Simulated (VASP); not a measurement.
# Mg2CdO3 (P-3m1) in VASP: notebook, part 2 of 2

VASP 6.6.1. The steps go on from the part before.

## 3. Single point, PBE

This run uses another cell than the first one, of 10.93 Å³/atom.

The input, INCAR:

```
ALGO = Normal ; EDIFF = 1E-6
ENCUT = 840 ; GGA = PE
GGA_COMPAT = False ; ISIF = 2
ISMEAR = 0 ; LASPH = True
LCHARG = True ; LELF = True
LREAL = False ; LVHAR = True
LWAVE = False ; NBANDS = 38
NELM = 120 ; PREC = Accurate
SIGMA = 0.02
```

The input, KPOINTS:

```
k-points
0
Gamma
  12 12 4
```

The input, POSCAR:

```
Mg2CdO3
1.0
    3.1183910023      0.0000000000      0.0000000000
   -1.5591955011      2.7006058269      0.0000000000
    0.0000000000      0.0000000000      7.7864618079
Mg Cd O
2 1 3
Direct
    0.3333333333      0.6666666667      0.3437190254
    0.6666666667      0.3333333333      0.6562809746
    0.0000000000      0.0000000000      0.0000000000
    0.6666666667      0.3333333333      0.1949729464
    0.3333333333      0.6666666667      0.8050270536
    0.0000000000      0.0000000000      0.5000000000
```

Potentials or basis: VASP PAW PBE potentials, release 64 (Mg_sv, Cd_sv_GW, O).

Command:

```console
$ cat potpaw_PBE.64/Mg_sv/POTCAR potpaw_PBE.64/Cd_sv_GW/POTCAR potpaw_PBE.64/O/POTCAR > POTCAR
$ mpirun -np 1 vasp_std > vasp.out
```

OUTCAR:

```text
EDIFF = 1E-6
   ENCUT = 840
   GGA = PE
   ISIF = 2
   ISMEAR = 0
   LASPH = True
   LREAL = False
   NELM = 120
   PREC = Accurate

 ion  position               nearest neighbor table
   1  0.333  0.667  0.344-
   2  0.667  0.333  0.656-
   3  0.000  0.000  0.000-
   4  0.667  0.333  0.195-
   5  0.333  0.667  0.805-
   6  0.000  0.000  0.500-

  LATTYP: Found a hexagonal cell.
 ALAT       =     3.1183910023
 C/A-ratio  =     2.4969485232

  Lattice vectors:

 A1 = (   3.1183910023,   0.0000000000,   0.0000000000)
 A2 = (  -1.5591955011,   2.7006058269,   0.0000000000)
 A3 = (   0.0000000000,   0.0000000000,   7.7864618079)

Analysis of symmetry for initial positions (statically):
=====================================================================
 Subroutine PRICEL returns:
 Original cell was already a primitive cell.

 Routine SETGRP: Setting up the symmetry group for a
 hexagonal supercell.

 Subroutine GETGRP returns: Found 12 space group operations
 (whereof 12 operations were pure point group operations)
 out of a pool of 24 trial point group operations.

The static configuration has the point symmetry D_3d.

Analysis of symmetry for dynamics (positions and initial velocities):
=====================================================================
 Subroutine PRICEL returns:
 Original cell was already a primitive cell.

 Routine SETGRP: Setting up the symmetry group for a
 hexagonal supercell.

 Subroutine GETGRP returns: Found 12 space group operations
 (whereof 12 operations were pure point group operations)
 out of a pool of 24 trial point group operations.

The dynamic configuration has the point symmetry D_3d.

 Subroutine INISYM returns: Found 12 space group operations
 (whereof 12 operations are pure point group operations),
 and found     1 'primitive' translations

----------------------------------------------------------------------------------------

                                     Primitive cell

  volume of cell :      65.5740

  direct lattice vectors                    reciprocal lattice vectors
     3.118391002  0.000000000  0.000000000     0.320678196  0.185143643  0.000000000
    -1.559195501  2.700605827  0.000000000     0.000000000  0.370287285  0.000000000
     0.000000000  0.000000000  7.786461808     0.000000000  0.000000000  0.128428036

  length of vectors
     3.118391002  3.118391002  7.786461808     0.370287285  0.370287285  0.128428036

  position of ions in fractional coordinates (direct lattice)
     0.333333333  0.666666667  0.343719025
     0.666666667  0.333333333  0.656280975
     0.000000000  0.000000000  0.000000000
     0.666666667  0.333333333  0.194972946
     0.333333333  0.666666667  0.805027054
     0.000000000  0.000000000  0.500000000

  ion indices of the primitive-cell ions
   primitive index   ion index
                 1           1
                 2           2
                 3           3
                 4           4
[... 23 lines left out ...]

 Subroutine IBZKPT returns following result:
 ===========================================

 Found     69 irreducible k-points:

 Following reciprocal coordinates:
            Coordinates               Weight
  0.000000  0.000000  0.000000      1.000000
  0.083333  0.000000  0.000000      6.000000
  0.166667  0.000000  0.000000      6.000000
  0.250000  0.000000  0.000000      6.000000
  0.333333  0.000000  0.000000      6.000000
  0.416667  0.000000  0.000000      6.000000
[... 16 lines left out ...]
  0.166667  0.000000  0.250000      6.000000
  0.000000  0.166667  0.250000      6.000000
 [... further k-points ...]
   k-points           NKPTS =     69   k-points in BZ     NKDIM =     69   number of bands    NBANDS=     38
   number of dos      NEDOS =    301   number of ions     NIONS =      6
   total plane-waves  NPLWV =  72000
   dimension x,y,z NGX =    30 NGY =   30 NGZ =   80
   dimension x,y,z NGXF=    60 NGYF=   60 NGZF=  160
   ions per type =               2   1   3
   NGX,Y,Z   is equivalent  to a cutoff of  15.99, 15.99, 17.08 a.u.
   NGXF,Y,Z  is equivalent  to a cutoff of  31.99, 31.99, 34.16 a.u.
 SYSTEM =  unknown system
   PREC   = accura    normal or accurate (medium, high low for compatibility)
   ISTART =      0    job   : 0-new  1-cont  2-samecut
   ICHARG =      2    charge: 1-file 2-atom 10-const
   ISPIN  =      1    spin polarized calculation?
   LNONCOLLINEAR =      F non collinear calculations
   LSORBIT =      F    spin-orbit coupling
   LASPH  =      T    aspherical Exc in radial PAW
   ENCUT  =  840.0 eV  61.74 Ry    7.86 a.u.   7.37  7.37 18.40*2*pi/ulx,y,z
   NELM   =    120;   NELMIN=  2; NELMDL= -5     # of ELM steps
   EDIFF  = 0.1E-05   stopping-criterion for ELM
   LREAL  =      F    real-space projection
   EDIFFG = 0.1E-04   stopping-criterion for IOM
   NSW    =      0    number of steps for IOM
   IBRION =     -1    ionic relax: 0-MD 1-quasi-New 2-CG
   NFREE  =      0    steps in history (QN), initial steepest desc. (CG)
   ISIF   =      2    stress and relaxation
   ISYM   =      2    0-nonsym 1-usesym 2-fastsym
   POTIM  = 0.5000    time-step for ionic-motion
   TEBEG  =    0.0;   TEEND  =   0.0 temperature during run
   PSTRESS=    0.0 pullay stress
   NELECT =      58.0000    total number of electrons
   NUPDOWN=      -1.0000    fix difference up-down
   EMIN   =  10.00;   EMAX   =-10.00  energy-range for DOS
   EFERMI =   0.00;   METHOD = LEGACY
   ISMEAR =     0;   SIGMA  =   0.02  broadening in eV -4-tet -1-fermi 0-gaus
   EFERMI_NEDOS =   21; number of points for ismear=-14 and -15
   IALGO  =     38    algorithm
   IMIX   =      4    mixing-type and parameters
     AMIX     =   0.40;   BMIX     =  1.00
     AMIX_MAG =   1.60;   BMIX_MAG =  1.00
  volume/ion in A,a.u.               =      10.93        73.75
  Fermi-wavevector in a.u.,A,eV,Ry     =   1.571473  2.969653 33.599949  2.469527
  Thomas-Fermi vector in A             =   2.673051
   LORBIT       =      0    0 simple, 1 ext, 2 COOP (PROOUT), +10 PAW based schemes
   GGA     = PE    functional components
   LHFCALC =     F    Hartree Fock is set to
   AEXX    =    0.0000 exact exchange contribution
   IVDW    =     0    specifies the selected vdW correction
   LEPSILON=     F    determine dielectric tensor
   LRPA    =     F    only Hartree local field effects (RPA)
 non-spin polarized calculation
 Gauss-broadening in eV      SIGMA  =   0.02
  energy-cutoff  :      840.00
  volume of cell :       65.57
 maximum number of plane-waves:      3656
 NGX is ok and might be reduce to    30

 number of electron      58.0000019 magnetization

 Free energy of the ion-electron system (eV)
  ---------------------------------------------------
  ext. energy  EPLUGINS =         0.00000000
  ---------------------------------------------------
  free energy    TOTEN  =       -31.32059285 eV

  energy without entropy =      -31.32059285  energy(sigma->0) =      -31.32059285

 E-fermi :   3.5615     XC(G=0): -11.4271

 val. band max:        3.4532236878   @ k =   0.0000   0.0000   0.5000
 cond. band min:       5.3966112778   @ k =   0.0000   0.0000   0.0000
 fundamental gap:      1.9433875901
 Fermi energy:         3.5615315167

 k-point     1 :       0.0000    0.0000    0.0000
  band No.  band energies     occupation
      1     -96.8161      2.00000
      2     -69.1964      2.00000
      3     -69.1931      2.00000
      4     -57.9232      2.00000
      5     -57.9232      2.00000
      6     -57.8461      2.00000
[... 973 lines left out ...]
     37      17.4803      0.00000
     38      18.2810      0.00000

 [... further k-points ...]

------------------------ aborting loop because EDIFF is reached ----------------------------------------

  FORCE on cell =-STRESS in cart. coord.  units (eV):
  Direction    XX          YY          ZZ          XY          YZ          ZX
  --------------------------------------------------------------------------------------
  -------------------------------------------------------------------------------------
  Total       -0.0524760     -0.0524760     -0.0478515     -0.0000000     -0.0000000      0.0000000
  in kB       -1.2821512     -1.2821512     -1.1691600     -0.0000000     -0.0000000      0.0000000
  external PRESSURE =      -1.2444875 kB  Pullay stress =       0.0000000 kB

 VOLUME and BASIS-vectors are now :
 -----------------------------------------------------------------------------
  energy-cutoff  :      840.00
  volume of cell :       65.57
      direct lattice vectors                 reciprocal lattice vectors
     3.118391002  0.000000000  0.000000000     0.320678196  0.185143643  0.000000000
    -1.559195501  2.700605827  0.000000000     0.000000000  0.370287285  0.000000000
     0.000000000  0.000000000  7.786461808     0.000000000  0.000000000  0.128428036

 POSITION                                       TOTAL-FORCE (eV/Angst)
 -----------------------------------------------------------------------------------
     -0.00000      1.80040      2.67636         0.000000     -0.000000      0.002430
      1.55920      0.90020      5.11011        -0.000000      0.000000     -0.002430
      0.00000      0.00000      0.00000         0.000000      0.000000      0.000000
      1.55920      0.90020      1.51815         0.000000     -0.000000     -0.016470
     -0.00000      1.80040      6.26831        -0.000000      0.000000      0.016470
      0.00000      0.00000      3.89323         0.000000      0.000000      0.000000
 -----------------------------------------------------------------------------------
    total drift:                                0.000000     -0.000000     -0.000000

  FREE ENERGIE OF THE ION-ELECTRON SYSTEM (eV)
  ---------------------------------------------------
  free  energy   TOTEN  =       -31.3205928490 eV

  energy  without entropy=      -31.3205928490  energy(sigma->0) =      -31.32059285
```

It took 7.9 min on 1 thread of Intel Xeon Platinum 8259CL at 2.50GHz (Skylake/Cascade Lake), shared host; peak memory 0.51 GiB.

What came out:

```
Free energy            : -31.3206 eV
Pressure               : -0.1 GPa
Largest force          : 0.016 eV/Å
Band gap on the k mesh : 1.94 eV (least direct gap 2.08 eV)
```

Forces in eV/Å, atoms in the order of the input:
```
Mg   0.000  0.000  0.002
Mg   0.000  0.000 -0.002
Cd   0.000  0.000  0.000
O    0.000  0.000 -0.016
O    0.000  0.000  0.016
O    0.000  0.000  0.000
```

Levels at points of the mesh, in eV from the valence-band top:
```
           k point  band 27  band 28  band 29  band 30  band 31  band 32
(0.00, 0.00, 0.00)    -0.29    -0.14    -0.14     1.94     5.90     6.21
(0.50, 0.00, 0.00)    -0.86    -0.74    -0.44     5.79     5.86     8.54
(0.00, 0.00, 0.50)    -0.59     0.00     0.00     2.96     4.78     6.66
(0.50, 0.00, 0.50)    -1.17    -0.29    -0.13     5.47     5.97     8.76
```

A k mesh can miss the band edges.
